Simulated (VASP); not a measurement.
# SrW3 (P4/mmm) in VASP: single point with PBE

Aim: the single point of SrW3 with PBE.

All numbers are computed with VASP 6.6.1; they aren't measurements. Logs are shortened: lines on timing, memory, paths and dates and some standing lists are left out, and cuts for length are marked.

### 1 The cell of the first run

The structure is tetragonal, space group P4/mmm (No. 123). Conventional cell: a = 3.991 Å, b = 3.991 Å, c = 4.837 Å, α = 90.00°, β = 90.00°, γ = 90.00°. Sr (site symmetry 4/mmm) has 12 W at 2.82 to 3.14 Å within 3.7 Å. Within 3.7 Å of W (site symmetry 4/mmm) lie 4 Sr at 2.82 Å and 8 W at 3.14 Å. Within 3.7 Å of W (site symmetry mmm) lie 8 W at 2.82 to 3.14 Å and 4 Sr at 3.14 Å.

The cell was generated, and may not be a known phase.

### 2 Single point, PBE

The input, INCAR:

```
SYSTEM = SrW3
  PREC = Accurate
  ENCUT = 520
  EDIFF = 1E-6
  ISMEAR = 0
  SIGMA = 0.1
  LREAL = .FALSE.
  LASPH = .TRUE.
  NELM = 100
  ALGO = Normal
  ISIF = 2
  LWAVE = .FALSE.
  LCHARG = .FALSE.
  GGA = PE
  NBANDS = 34
```

The input, KPOINTS:

```
Automatic mesh
0
G
  12 12 10
  0 0 0
```

The input, POSCAR:

```
SrW3
1.0
    3.9912352934      0.0000000000      0.0000000000
    0.0000000000      3.9912352934      0.0000000000
    0.0000000000      0.0000000000      4.8371201406
Sr W
1 3
Direct
    0.0000000000      0.0000000000      0.0000000000
    0.5000000000      0.5000000000      0.0000000000
    0.0000000000      0.5000000000      0.5000000000
    0.5000000000      0.0000000000      0.5000000000
```

Potentials or basis: VASP PAW PBE potentials, release 64 (Sr_sv, W_sv).

On the command line:

```
cat potpaw_PBE.64/Sr_sv/POTCAR potpaw_PBE.64/W_sv/POTCAR > POTCAR
mpirun -np 1 vasp_std > vasp.out
```

OUTCAR:

```text
SYSTEM = SrW3
   PREC = Accurate
   ENCUT = 520
   EDIFF = 1E-6
   ISMEAR = 0
   LREAL = .FALSE.
   LASPH = .TRUE.
   NELM = 100
   ISIF = 2
   GGA = PE

 ion  position               nearest neighbor table
   1  0.000  0.000  0.000-   2 2.82   2 2.82   2 2.82   2 2.82   4 3.14   3 3.14   3 3.14   3 3.14
                             4 3.14   4 3.14   4 3.14   3 3.14
   2  0.500  0.500  0.000-   1 2.82   1 2.82   1 2.82   1 2.82   4 3.14   3 3.14   4 3.14   4 3.14
                             4 3.14   3 3.14   3 3.14   3 3.14
   3  0.000  0.500  0.500-   4 2.82   4 2.82   4 2.82   4 2.82   2 3.14   1 3.14   2 3.14   1 3.14
                             2 3.14   1 3.14   2 3.14   1 3.14
   4  0.500  0.000  0.500-   3 2.82   3 2.82   3 2.82   3 2.82   2 3.14   2 3.14   2 3.14   2 3.14
                             1 3.14   1 3.14   1 3.14   1 3.14

  LATTYP: Found a simple tetragonal cell.
 ALAT       =     3.9912352934
 C/A-ratio  =     1.2119356001

  Lattice vectors:

 A1 = (   3.9912352934,   0.0000000000,   0.0000000000)
 A2 = (   0.0000000000,   3.9912352934,   0.0000000000)
 A3 = (   0.0000000000,   0.0000000000,   4.8371201406)

Analysis of symmetry for initial positions (statically):
=====================================================================
 Subroutine PRICEL returns:
 Original cell was already a primitive cell.

 Routine SETGRP: Setting up the symmetry group for a
 simple tetragonal supercell.

 Subroutine GETGRP returns: Found 16 space group operations
 (whereof 16 operations were pure point group operations)
 out of a pool of 16 trial point group operations.

The static configuration has the point symmetry D_4h.

Analysis of symmetry for dynamics (positions and initial velocities):
=====================================================================
 Subroutine PRICEL returns:
 Original cell was already a primitive cell.

 Routine SETGRP: Setting up the symmetry group for a
 simple tetragonal supercell.

 Subroutine GETGRP returns: Found 16 space group operations
 (whereof 16 operations were pure point group operations)
 out of a pool of 16 trial point group operations.

The dynamic configuration has the point symmetry D_4h.

 Subroutine INISYM returns: Found 16 space group operations
 (whereof 16 operations are pure point group operations),
 and found     1 'primitive' translations

----------------------------------------------------------------------------------------

                                     Primitive cell

  volume of cell :      77.0551

  direct lattice vectors                    reciprocal lattice vectors
[... 95 lines left out ...]
   IBRION =     -1    ionic relax: 0-MD 1-quasi-New 2-CG
   NFREE  =      0    steps in history (QN), initial steepest desc. (CG)
   ISIF   =      2    stress and relaxation
   ISYM   =      2    0-nonsym 1-usesym 2-fastsym
   POTIM  = 0.5000    time-step for ionic-motion
   TEBEG  =    0.0;   TEEND  =   0.0 temperature during run
   PSTRESS=    0.0 pullay stress
   NELECT =      52.0000    total number of electrons
   NUPDOWN=      -1.0000    fix difference up-down
   EMIN   =  10.00;   EMAX   =-10.00  energy-range for DOS
   EFERMI =   0.00;   METHOD = LEGACY
   ISMEAR =     0;   SIGMA  =   0.10  broadening in eV -4-tet -1-fermi 0-gaus
   EFERMI_NEDOS =   21; number of points for ismear=-14 and -15
   IALGO  =     38    algorithm
   IMIX   =      4    mixing-type and parameters
     AMIX     =   0.40;   BMIX     =  1.00
     AMIX_MAG =   1.60;   BMIX_MAG =  1.00
  volume/ion in A,a.u.               =      19.26       130.00
  Fermi-wavevector in a.u.,A,eV,Ry     =   1.435959  2.713569 28.054925  2.061979
  Thomas-Fermi vector in A             =   2.555200
   LORBIT       =      0    0 simple, 1 ext, 2 COOP (PROOUT), +10 PAW based schemes
   GGA     = PE    functional components
   LHFCALC =     F    Hartree Fock is set to
   AEXX    =    0.0000 exact exchange contribution
   IVDW    =     0    specifies the selected vdW correction
   LEPSILON=     F    determine dielectric tensor
   LRPA    =     F    only Hartree local field effects (RPA)
 non-spin polarized calculation
 Gauss-broadening in eV      SIGMA  =   0.10
  energy-cutoff  :      520.00
  volume of cell :       77.06
 maximum number of plane-waves:      2130
 NGX is ok and might be reduce to    30

 number of electron      51.9999988 magnetization

 Free energy of the ion-electron system (eV)
  ---------------------------------------------------
  ext. energy  EPLUGINS =         0.00000000
  ---------------------------------------------------
  free energy    TOTEN  =       -33.75462572 eV

  energy without entropy =      -33.72942502  energy(sigma->0) =      -33.74202537

 E-fermi :   7.7972     XC(G=0): -12.2399

 val. band max:        7.7966408473   @ k =   0.3333   0.3333   0.0000
 cond. band min:       7.7990298110   @ k =   0.2500   0.0833   0.4000
 fundamental gap:      0.0023889637
 Fermi energy:         7.7972481379

 k-point     1 :       0.0000    0.0000    0.0000
  band No.  band energies     occupation
      1     -66.1309      2.00000
      2     -66.0620      2.00000
      3     -66.0489      2.00000
      4     -30.5543      2.00000
      5     -30.5543      2.00000
      6     -30.4554      2.00000
[... 877 lines left out ...]
     33      10.3842      0.00000
     34      13.0843      0.00000

 [... further k-points ...]

------------------------ aborting loop because EDIFF is reached ----------------------------------------

  FORCE on cell =-STRESS in cart. coord.  units (eV):
  Direction    XX          YY          ZZ          XY          YZ          ZX
  --------------------------------------------------------------------------------------
  -------------------------------------------------------------------------------------
  Total        0.2993497      0.2993497      0.1799369      0.0000000      0.0000000      0.0000000
  in kB        6.2242630      6.2242630      3.7413578      0.0000000      0.0000000      0.0000000
  external PRESSURE =       5.3966279 kB  Pullay stress =       0.0000000 kB

 VOLUME and BASIS-vectors are now :
 -----------------------------------------------------------------------------
  energy-cutoff  :      520.00
  volume of cell :       77.06
      direct lattice vectors                 reciprocal lattice vectors
     3.991235293  0.000000000  0.000000000     0.250548997  0.000000000  0.000000000
     0.000000000  3.991235293  0.000000000     0.000000000  0.250548997  0.000000000
     0.000000000  0.000000000  4.837120141     0.000000000  0.000000000  0.206734580

 POSITION                                       TOTAL-FORCE (eV/Angst)
 -----------------------------------------------------------------------------------
      0.00000      0.00000      0.00000         0.000000      0.000000      0.000000
      1.99562      1.99562      0.00000         0.000000      0.000000      0.000000
      0.00000      1.99562      2.41856         0.000000      0.000000      0.000000
      1.99562      0.00000      2.41856         0.000000      0.000000      0.000000
 -----------------------------------------------------------------------------------
    total drift:                                0.000000      0.000000     -0.000000

  FREE ENERGIE OF THE ION-ELECTRON SYSTEM (eV)
  ---------------------------------------------------
  free  energy   TOTEN  =       -33.7546257187 eV

  energy  without entropy=      -33.7294250171  energy(sigma->0) =      -33.74202537
```

stdout:

```text
POSCAR found type information on POSCAR SrW
 POSCAR found :  2 types and       4 ions
 scaLAPACK will be used
 LDA part: xc-table for (Slater+PW92), standard interpolation
 POSCAR, INCAR and KPOINTS ok, starting setup
 FFT: planning ... GRIDC
 FFT: planning ... GRID_SOFT
 FFT: planning ... GRID
 WAVECAR not read
 entering main loop
```

It took 6.8 min on 1 thread of Intel Xeon Platinum 8488C (Sapphire Rapids), shared host; peak memory 0.45 GiB.

Results:

```yaml
Free_energy: -33.7546 eV
Pressure: 0.5 GPa
Band_gap_on_the_k_mesh: zero (bands 26 and 27 overlap by 1.92 eV)
```

Levels at points of the mesh, in eV from the Fermi level:
```csv
k point,band 22,band 23,band 24,band 25,band 26,band 27,band 28,band 29,band 30,band 31
"(0.00, 0.00, 0.00)",-3.14,-3.14,-0.85,0.85,1.05,1.05,1.70,3.13,3.56,3.56
"(0.50, 0.00, 0.00)",-1.76,-1.47,-0.76,-0.70,-0.65,0.62,0.82,1.08,1.14,1.16
"(0.50, 0.50, 0.00)",-1.67,-1.40,-1.18,-0.78,-0.78,-0.67,0.30,0.85,1.13,1.13
"(0.00, 0.00, 0.50)",-1.38,-1.30,-1.30,-0.85,-0.85,-0.84,-0.47,0.56,1.99,1.99
"(0.50, 0.00, 0.50)",-1.45,-0.98,-0.93,-0.72,-0.52,-0.18,0.48,0.75,0.84,1.05
"(0.50, 0.50, 0.50)",-1.62,-0.46,-0.12,0.21,0.29,0.83,0.83,1.79,2.17,2.61
```

Caveat: spin-orbit coupling is left out, which moves the levels of the heavy elements.
